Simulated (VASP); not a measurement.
# Ru (Fm-3m) in VASP: settings compared

Aim: see how the results for Ru move with the level of theory and the settings. Levels: PBE, HSE06. Tasks: single point.

All numbers are computed with VASP 6.6.1; they aren't measurements. Logs are shortened: lines on timing, memory, paths and dates and some standing lists are left out, and cuts for length are marked.

### 1 The cell of the first run

The structure is cubic, space group Fm-3m (No. 225). The conventional cell has a = 3.810 Å, b = 3.810 Å, c = 3.810 Å, α = 90.00°, β = 90.00°, γ = 90.00°. Ru (site symmetry m-3m) has 12 Ru at 2.69 Å within 3.6 Å.

This isn't the form of Ru at room conditions, which is hcp.

### 2 Single point, PBE

INCAR reads:

```
SYSTEM = Ru
PREC = Accurate
ENCUT = 520
EDIFF = 1E-6
ISMEAR = -1
SIGMA = 0.1
LREAL = .False.
LASPH = .True.
NELM = 60
ALGO = Normal
ISIF = 2
LWAVE = .False.
LCHARG = .False.
GGA = PE
NBANDS = 13
```

KPOINTS reads:

```
regular mesh
0
Gamma
  12 12 12
  0 0 0
```

POSCAR reads:

```
Ru
1.0
    0.0000000000      1.9050000000      1.9050000000
    1.9050000000      0.0000000000      1.9050000000
    1.9050000000      1.9050000000      0.0000000000
Ru
1
Direct
    0.0000000000      0.0000000000      0.0000000000
```

Potentials or basis: VASP PAW PBE potentials, release 64 (Ru_pv).

Run with:

```sh
$ cat potpaw_PBE.64/Ru_pv/POTCAR > POTCAR
$ mpirun -np 1 vasp_std > vasp.out
```

OUTCAR:

```text
SYSTEM = Ru
   PREC = Accurate
   ENCUT = 520
   EDIFF = 1E-6
   ISMEAR = -1
   LREAL = .False.
   LASPH = .True.
   NELM = 60
   ISIF = 2
   GGA = PE

 ion  position               nearest neighbor table
   1  0.000  0.000  0.000-

  LATTYP: Found a face centered cubic cell.
 ALAT       =     3.8100000000

  Lattice vectors:

 A1 = (   0.0000000000,   1.9050000000,   1.9050000000)
 A2 = (   1.9050000000,   0.0000000000,   1.9050000000)
 A3 = (   1.9050000000,   1.9050000000,   0.0000000000)

Analysis of symmetry for initial positions (statically):
=====================================================================
 Subroutine PRICEL returns:
 Original cell was already a primitive cell.

 Routine SETGRP: Setting up the symmetry group for a
 face centered cubic supercell.

 Subroutine GETGRP returns: Found 48 space group operations
 (whereof 48 operations were pure point group operations)
 out of a pool of 48 trial point group operations.

The static configuration has the point symmetry O_h .

Analysis of symmetry for dynamics (positions and initial velocities):
=====================================================================
 Subroutine PRICEL returns:
 Original cell was already a primitive cell.

 Routine SETGRP: Setting up the symmetry group for a
 face centered cubic supercell.

 Subroutine GETGRP returns: Found 48 space group operations
 (whereof 48 operations were pure point group operations)
 out of a pool of 48 trial point group operations.

The dynamic configuration has the point symmetry O_h .

 Subroutine INISYM returns: Found 48 space group operations
 (whereof 48 operations are pure point group operations),
 and found     1 'primitive' translations

----------------------------------------------------------------------------------------

                                     Primitive cell

  volume of cell :      13.8266

  direct lattice vectors                    reciprocal lattice vectors
     0.000000000  1.905000000  1.905000000    -0.262467192  0.262467192  0.262467192
     1.905000000  0.000000000  1.905000000     0.262467192 -0.262467192  0.262467192
     1.905000000  1.905000000  0.000000000     0.262467192  0.262467192 -0.262467192

  length of vectors
     2.694076836  2.694076836  2.694076836     0.454606511  0.454606511  0.454606511

  position of ions in fractional coordinates (direct lattice)
     0.000000000  0.000000000  0.000000000

  ion indices of the primitive-cell ions
   primitive index   ion index
                 1           1

----------------------------------------------------------------------------------------

 KPOINTS: regular mesh

Automatic generation of k-mesh.
 Grid dimensions read from file:
 generate k-points for:   12   12   12

 Generating k-lattice:

  Cartesian coordinates                     Fractional coordinates (reciprocal lattice)
    -0.021872266  0.021872266  0.021872266     0.083333333  0.000000000  0.000000000
     0.021872266 -0.021872266  0.021872266     0.000000000  0.083333333  0.000000000
     0.021872266  0.021872266 -0.021872266     0.000000000  0.000000000  0.083333333

  Length of vectors
     0.037883876  0.037883876  0.037883876

  Shift w.r.t. Gamma in fractional coordinates (k-lattice)
     0.000000000  0.000000000  0.000000000

 Subroutine IBZKPT returns following result:
 ===========================================

 Found     72 irreducible k-points:

 Following reciprocal coordinates:
            Coordinates               Weight
  0.000000  0.000000  0.000000      1.000000
  0.083333  0.000000  0.000000      8.000000
  0.166667  0.000000  0.000000      8.000000
  0.250000  0.000000  0.000000      8.000000
  0.333333  0.000000  0.000000      8.000000
  0.416667  0.000000  0.000000      8.000000
[... 16 lines left out ...]
  0.500000  0.166667  0.000000     24.000000
 -0.416667  0.166667  0.000000     24.000000
 [... further k-points ...]
   k-points           NKPTS =     72   k-points in BZ     NKDIM =     72   number of bands    NBANDS=     13
   number of dos      NEDOS =    301   number of ions     NIONS =      1
   total plane-waves  NPLWV =   8000
   dimension x,y,z NGX =    20 NGY =   20 NGZ =   20
   dimension x,y,z NGXF=    40 NGYF=   40 NGZF=   40
   ions per type =               1
   NGX,Y,Z   is equivalent  to a cutoff of  12.34, 12.34, 12.34 a.u.
   NGXF,Y,Z  is equivalent  to a cutoff of  24.68, 24.68, 24.68 a.u.
 SYSTEM =  Ru
   PREC   = accura    normal or accurate (medium, high low for compatibility)
   ISTART =      0    job   : 0-new  1-cont  2-samecut
   ICHARG =      2    charge: 1-file 2-atom 10-const
   ISPIN  =      1    spin polarized calculation?
   LNONCOLLINEAR =      F non collinear calculations
   LSORBIT =      F    spin-orbit coupling
   LASPH  =      T    aspherical Exc in radial PAW
   ENCUT  =  520.0 eV  38.22 Ry    6.18 a.u.   5.01  5.01  5.01*2*pi/ulx,y,z
   NELM   =     60;   NELMIN=  2; NELMDL= -5     # of ELM steps
   EDIFF  = 0.1E-05   stopping-criterion for ELM
   LREAL  =      F    real-space projection
   EDIFFG = 0.1E-04   stopping-criterion for IOM
   NSW    =      0    number of steps for IOM
   IBRION =     -1    ionic relax: 0-MD 1-quasi-New 2-CG
   NFREE  =      0    steps in history (QN), initial steepest desc. (CG)
   ISIF   =      2    stress and relaxation
   ISYM   =      2    0-nonsym 1-usesym 2-fastsym
   POTIM  = 0.5000    time-step for ionic-motion
   TEBEG  =    0.0;   TEEND  =   0.0 temperature during run
   PSTRESS=    0.0 pullay stress
   NELECT =      14.0000    total number of electrons
   NUPDOWN=      -1.0000    fix difference up-down
   EMIN   =  10.00;   EMAX   =-10.00  energy-range for DOS
   EFERMI =   0.00;   METHOD = LEGACY
   ISMEAR =    -1;   SIGMA  =   0.10  broadening in eV -4-tet -1-fermi 0-gaus
   EFERMI_NEDOS =   21; number of points for ismear=-14 and -15
   IALGO  =     38    algorithm
   IMIX   =      4    mixing-type and parameters
     AMIX     =   0.40;   BMIX     =  1.00
     AMIX_MAG =   1.60;   BMIX_MAG =  1.00
  volume/ion in A,a.u.               =      13.83        93.31
  Fermi-wavevector in a.u.,A,eV,Ry     =   1.643914  3.106548 36.769126  2.702455
  Thomas-Fermi vector in A             =   2.733968
   LORBIT       =      0    0 simple, 1 ext, 2 COOP (PROOUT), +10 PAW based schemes
   GGA     = PE    functional components
   LHFCALC =     F    Hartree Fock is set to
   AEXX    =    0.0000 exact exchange contribution
   IVDW    =     0    specifies the selected vdW correction
   LEPSILON=     F    determine dielectric tensor
   LRPA    =     F    only Hartree local field effects (RPA)
 non-spin polarized calculation
  energy-cutoff  :      520.00
  volume of cell :       13.83
 maximum number of plane-waves:       388
   NGX =  9   NGY =  9   NGZ =  9

 number of electron      14.0000002 magnetization

 Free energy of the ion-electron system (eV)
  ---------------------------------------------------
  ext. energy  EPLUGINS =         0.00000000
  ---------------------------------------------------
  free energy    TOTEN  =        -9.14633009 eV

  energy without entropy =       -9.11755003  energy(sigma->0) =       -9.13194006

 E-fermi :  12.4363     XC(G=0): -14.0063

 val. band max:       12.4309391971   @ k =  -0.3333   0.4167   0.0833
 cond. band min:      12.4577272654   @ k =   0.2500   0.0000   0.0000
 fundamental gap:      0.0267880683
 Fermi energy:        12.4363360951

 k-point     1 :       0.0000    0.0000    0.0000
  band No.  band energies     occupation
      1     -30.0039      2.00000
      2     -30.0039      2.00000
      3     -30.0039      2.00000
      4       4.6283      2.00000
      5       9.9136      2.00000
      6       9.9136      2.00000
      7       9.9136      2.00000
      8      12.2949      1.60883
      9      12.2949      1.60883
     10      22.9775      0.00000
     11      27.4963      0.00000
     12      33.1394      0.00000
     13      33.1394      0.00000

 k-point     2 :       0.0833    0.0000    0.0000
  band No.  band energies     occupation
      1     -30.0744      2.00000
      2     -30.0132      2.00000
      3     -30.0132      2.00000
      4       4.9166      2.00000
      5       9.7691      2.00000
      6      10.0315      2.00000
      7      10.0315      2.00000
      8      12.2229      1.78843
      9      12.2229      1.78843
     10      22.9774      0.00000
     11      27.9697      0.00000
     12      31.8447      0.00000
     13      33.6070      0.00000

 k-point     3 :       0.1667    0.0000    0.0000
  band No.  band energies     occupation
      1     -30.2644      2.00000
      2     -30.0382      2.00000
      3     -30.0382      2.00000
      4       5.6767      2.00000
      5       9.5048      2.00000
      6      10.2687      2.00000
      7      10.2687      2.00000
      8      12.1547      1.88710
      9      12.1547      1.88710
     10      22.9773      0.00000
     11      29.0515      0.00000
     12      29.6967      0.00000
     13      34.9217      0.00000

 k-point     4 :       0.2500    0.0000    0.0000
  band No.  band energies     occupation
      1     -30.5182      2.00000
      2     -30.0722      2.00000
      3     -30.0722      2.00000
      4       6.4646      2.00000
      5       9.6693      2.00000
      6      10.3046      2.00000
      7      10.3046      2.00000
      8      12.4577      0.89345
      9      12.4577      0.89345
     10      22.9773      0.00000
     11      27.5262      0.00000
     12      29.7017      0.00000
     13      36.7939      0.00000

 k-point     5 :       0.3333    0.0000    0.0000
  band No.  band energies     occupation
      1     -30.7660      2.00000
      2     -30.1060      2.00000
      3     -30.1060      2.00000
      4       6.6753      2.00000
      5      10.0932      2.00000
      6      10.0932      2.00000
      7      10.8631      2.00000
      8      13.1504      0.00158
      9      13.1504      0.00158
     10      22.9768      0.00000
     11      25.4419      0.00000
     12      28.6786      0.00000
     13      36.0630      0.00000
[... 257 lines left out ...]
 k-point    22 :       0.4167    0.1667    0.0000
  band No.  band energies     occupation
      1     -30.8015      2.00000
      2     -30.2370      2.00000
      3     -30.1971      2.00000
      4       7.2638      2.00000
      5       9.1163      2.00000
      6       9.9927      2.00000
      7      10.8732      2.00000
      8      14.0437      0.00000
      9      14.9217      0.00000
     10      22.9766      0.00000
     11      24.9355      0.00000
     12      29.2773      0.00000
     13      31.9576      0.00000

 k-point    23 :       0.5000    0.1667    0.0000
  band No.  band energies     occupation
      1     -30.9070      2.00000
      2     -30.2906      2.00000
      3     -30.1975      2.00000
      4       7.2176      2.00000
      5       9.0597      2.00000
      6      10.6511      2.00000
      7      10.6734      2.00000
      8      14.1818      0.00000
      9      16.8216      0.00000
     10      22.5487      0.00000
     11      22.9833      0.00000
     12      28.5342      0.00000
     13      32.0061      0.00000

 k-point    24 :      -0.4167    0.1667    0.0000
  band No.  band energies     occupation
      1     -30.9157      2.00000
      2     -30.3238      2.00000
      3     -30.1767      2.00000
      4       7.2951      2.00000
      5       9.0815      2.00000
      6      10.5446      2.00000
      7      10.9274      2.00000
      8      13.7376      0.00000
      9      17.4091      0.00000
     10      22.2319      0.00000
     11      22.9810      0.00000
     12      28.3395      0.00000
     13      31.2627      0.00000

 [... further k-points ...]

------------------------ aborting loop because EDIFF is reached ----------------------------------------

  FORCE on cell =-STRESS in cart. coord.  units (eV):
  Direction    XX          YY          ZZ          XY          YZ          ZX
  --------------------------------------------------------------------------------------
  -------------------------------------------------------------------------------------
  Total        0.0059387      0.0059387      0.0059387      0.0000000     -0.0000000      0.0000000
  in kB        0.6881571      0.6881571      0.6881571      0.0000000     -0.0000000      0.0000000
  external PRESSURE =       0.6881571 kB  Pullay stress =       0.0000000 kB

 VOLUME and BASIS-vectors are now :
 -----------------------------------------------------------------------------
  energy-cutoff  :      520.00
  volume of cell :       13.83
      direct lattice vectors                 reciprocal lattice vectors
     0.000000000  1.905000000  1.905000000    -0.262467192  0.262467192  0.262467192
     1.905000000  0.000000000  1.905000000     0.262467192 -0.262467192  0.262467192
     1.905000000  1.905000000  0.000000000     0.262467192  0.262467192 -0.262467192

 POSITION                                       TOTAL-FORCE (eV/Angst)
 -----------------------------------------------------------------------------------
      0.00000      0.00000      0.00000        -0.000000      0.000000      0.000000
 -----------------------------------------------------------------------------------
    total drift:                                0.000000      0.000000      0.000000

  FREE ENERGIE OF THE ION-ELECTRON SYSTEM (eV)
  ---------------------------------------------------
  free  energy   TOTEN  =        -9.1463300943 eV

  energy  without entropy=       -9.1175500251  energy(sigma->0) =       -9.13194006
```

Wall time 8.2 s (1 thread of Intel Xeon Platinum 8488C (Sapphire Rapids), shared host); peak memory 0.13 GiB.

Results:

| Property | Result |
| --- | --- |
| Free energy | -9.1463 eV |
| Pressure | 0.1 GPa |
| Band gap on the k mesh | zero (bands 7 and 8 overlap by 3.34 eV) |

Caveat: an empty level that is flat over the whole mesh can mark a ghost state of the potentials, or a narrow d or f band.

(Part 1 of 2 ends here.)

The gap in the log of VASP goes by the Fermi energy; the results here count the filled bands.